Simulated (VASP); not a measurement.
# Cd2Te (Fm-3m) in VASP: a series of runs, part 2 of 2

VASP 6.6.1. The steps go on from the part before.

### 4 Single point, PBE

This run uses another cell than the first one, of 31.61 Å³/atom.

File INCAR:

```
  PREC = Accurate
  ENCUT = 500
  EDIFF = 1E-6
  ISMEAR = 0
  SIGMA = 0.2
  LREAL = False
  LASPH = True
  NELM = 120
  ALGO = Normal
  ISIF = 2
  LWAVE = False
  LCHARG = False
  GGA = PE
  NBANDS = 22
  GGA_COMPAT = False
```

File KPOINTS:

```
regular mesh
0
Gamma
  5 5 5
```

File POSCAR:

```
Cd2Te
1.0
    0.0000000000      3.6194104201      3.6194104201
    3.6194104201      0.0000000000      3.6194104201
    3.6194104201      3.6194104201      0.0000000000
Cd Te
2 1
Direct
    0.7500000000      0.7500000000      0.7500000000
    0.2500000000      0.2500000000      0.2500000000
    0.0000000000      0.0000000000      0.0000000000
```

Potentials or basis: VASP PAW PBE potentials, release 64 (Cd, Te).

The run is started by

```console
> cat potpaw_PBE.64/Cd/POTCAR potpaw_PBE.64/Te/POTCAR > POTCAR
> mpirun -np 1 vasp_std > vasp.out
```

OUTCAR:

```text
PREC = Accurate
   ENCUT = 500
   EDIFF = 1E-6
   ISMEAR = 0
   LREAL = False
   LASPH = True
   NELM = 120
   ISIF = 2
   GGA = PE

 ion  position               nearest neighbor table
   1  0.750  0.750  0.750-   3 3.13   3 3.13   3 3.13   3 3.13   2 3.62   2 3.62   2 3.62   2 3.62
                             2 3.62   2 3.62
   2  0.250  0.250  0.250-   3 3.13   3 3.13   3 3.13   3 3.13   1 3.62   1 3.62   1 3.62   1 3.62
                             1 3.62   1 3.62
   3  0.000  0.000  0.000-   1 3.13   1 3.13   1 3.13   1 3.13   2 3.13   2 3.13   2 3.13   2 3.13

  LATTYP: Found a face centered cubic cell.
[... 430 lines left out ...]
  Direction    XX          YY          ZZ          XY          YZ          ZX
  --------------------------------------------------------------------------------------
  -------------------------------------------------------------------------------------
  Total        0.4876980      0.4876980      0.4876980      0.0000000      0.0000000     -0.0000000
  in kB        8.2398256      8.2398256      8.2398256      0.0000000      0.0000000     -0.0000000
  external PRESSURE =       8.2398256 kB  Pullay stress =       0.0000000 kB

 VOLUME and BASIS-vectors are now :
 -----------------------------------------------------------------------------
  energy-cutoff  :      500.00
  volume of cell :       94.83
      direct lattice vectors                 reciprocal lattice vectors
     0.000000000  3.619410420  3.619410420    -0.138144046  0.138144046  0.138144046
     3.619410420  0.000000000  3.619410420     0.138144046 -0.138144046  0.138144046
     3.619410420  3.619410420  0.000000000     0.138144046  0.138144046 -0.138144046

 POSITION                                       TOTAL-FORCE (eV/Angst)
 -----------------------------------------------------------------------------------
      5.42912      5.42912      5.42912        -0.000000     -0.000000     -0.000000
      1.80971      1.80971      1.80971         0.000000      0.000000      0.000000
      0.00000      0.00000      0.00000        -0.000000     -0.000000      0.000000
 -----------------------------------------------------------------------------------
    total drift:                                0.000000     -0.000000      0.000000

  FREE ENERGIE OF THE ION-ELECTRON SYSTEM (eV)
  ---------------------------------------------------
  free  energy   TOTEN  =        -4.5882920516 eV

  energy  without entropy=       -4.5489297717  energy(sigma->0) =       -4.56861091
```

OSZICAR:

```text
N       E                     dE             d eps       ncg     rms          rms(c)
DAV:   1     0.182085129504E+03    0.18209E+03   -0.13716E+04   440   0.117E+03
DAV:   2     0.179112235742E+01   -0.18029E+03   -0.17244E+03   488   0.302E+02
DAV:   3    -0.471014703990E+01   -0.65013E+01   -0.64443E+01   524   0.594E+01
DAV:   4    -0.475569075207E+01   -0.45544E-01   -0.45476E-01   504   0.451E+00
DAV:   5    -0.475634593377E+01   -0.65518E-03   -0.65517E-03   524   0.555E-01    0.916E+00
DAV:   6    -0.459277891318E+01    0.16357E+00   -0.37812E-01   464   0.519E+00    0.605E+00
DAV:   7    -0.458955882604E+01    0.32201E-02   -0.12976E-01   482   0.172E+00    0.984E-01
DAV:   8    -0.458796914829E+01    0.15897E-02   -0.16816E-02   446   0.113E+00    0.401E-01
DAV:   9    -0.458819824916E+01   -0.22910E-03   -0.20845E-03   494   0.313E-01    0.122E-01
DAV:  10    -0.458825190560E+01   -0.53656E-04   -0.11164E-04   500   0.105E-01    0.479E-02
DAV:  11    -0.458827653170E+01   -0.24626E-04   -0.19702E-05   464   0.222E-02    0.220E-02
DAV:  12    -0.458829049759E+01   -0.13966E-04   -0.17783E-05   452   0.205E-02    0.487E-03
DAV:  13    -0.458829190288E+01   -0.14053E-05   -0.34212E-06   396   0.767E-03    0.360E-03
DAV:  14    -0.458829205163E+01   -0.14876E-06   -0.34650E-07   314   0.471E-03
   1 F= -.45882921E+01 E0= -.45686109E+01  d E =-.393623E-01
```

stdout:

```text
POSCAR found type information on POSCAR CdTe
 POSCAR found :  2 types and       3 ions
 scaLAPACK will be used
 LDA part: xc-table for (Slater+PW92), standard interpolation
 POSCAR, INCAR and KPOINTS ok, starting setup
 FFT: planning ... GRIDC
 FFT: planning ... GRID_SOFT
 FFT: planning ... GRID
 WAVECAR not read
 entering main loop
```

Run time: 17 s. Hardware: 1 thread of Intel Xeon 8481C, shared host; peak memory 0.24 GiB.

Results:

```yaml
Free_energy: -4.5883 eV
Pressure: 0.8 GPa
Band_gap_on_the_k_mesh: zero (bands 15 and 16 overlap by 0.66 eV)
```

Caveat: semilocal functionals underestimate gaps, and a narrow one can read as zero; spin-orbit coupling is left out, which moves the levels of the heavy elements.

### 5 The runs side by side

| task | cell | gap on the mesh (eV) | pressure (GPa) |
| --- | --- | --- | --- |
| relaxation of cell and atoms | relaxed from a = 4.808 Å, angles 60.0°, 3 atoms | none | 0.1 |
| single point | a = 5.146 Å, angles 60.0°, 3 atoms | none | 0.4 |
| single point | a = 5.119 Å, angles 60.0°, 3 atoms | none | 0.8 |

Alike in all rows: level PBE; potentials or basis VASP PAW PBE potentials, release 64 (Cd, Te); no spin polarisation; k mesh 5 × 5 × 5; cutoff (eV) 500; smearing gaussian 0.2 eV.

Caveats: semilocal functionals underestimate gaps, and a narrow one can read as zero; spin-orbit coupling is left out, which moves the levels of the heavy elements; the volume moved by over 15 % at a fixed basis, so the end points are rough (at least some runs).

Absolute energies hang on the potentials; compare differences alone.
